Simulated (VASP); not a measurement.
The system is BeTe.

```
CELL_PARAMETERS angstrom
0.00000 2.99806 2.99806
2.99806 0.00000 2.99806
2.99806 2.99806 0.00000
ATOMIC_POSITIONS crystal
Be 0.00000 0.00000 0.00000
Te 0.25000 0.25000 0.25000
```

This cell differs from its parent crystal: strain +6.0%.

Base run:

| Quantity | Value |
| --- | --- |
| Program | VASP 6.6.1 |
| Functional | PBE |
| Potentials or basis | VASP PAW PBE potentials, release 64 (Be, Te) |
| Cutoff | 520 eV |
| k mesh | 8 × 8 × 8 |
| Occupations | fermi-dirac, width 0.02 eV |
| Spin | no spin polarisation |

Its results: band gap on the k mesh 2.36 eV (least direct gap 2.56 eV); pressure -6.8 GPa.

Question: The run is repeated on the same cell with these changes: functional from PBE to r2SCAN; occupations from fermi-dirac, width 0.02 eV to gaussian, width 0.01 eV. What comes out?

Answer: Band gap on the k mesh 2.73 eV (least direct gap 3.14 eV); pressure -7.3 GPa.

Caveats: the cell stands under tension; spin-orbit coupling is left out, which moves the levels of the heavy elements; the PAW data sets were made with another functional, which shifts forces and pressure a little (at least some runs).

A k mesh can miss the band edges.

Wall times with 2 atoms in the input: PBE single point, 18 s; r2SCAN single point, 85 s. They ran on one MPI rank of Intel Xeon Platinum 8259CL (Skylake/Cascade Lake). Launch command: `mpirun -np 1 vasp_std > vasp.out`. This isn't a like-for-like benchmark. The hosts were shared, so the times are rough.
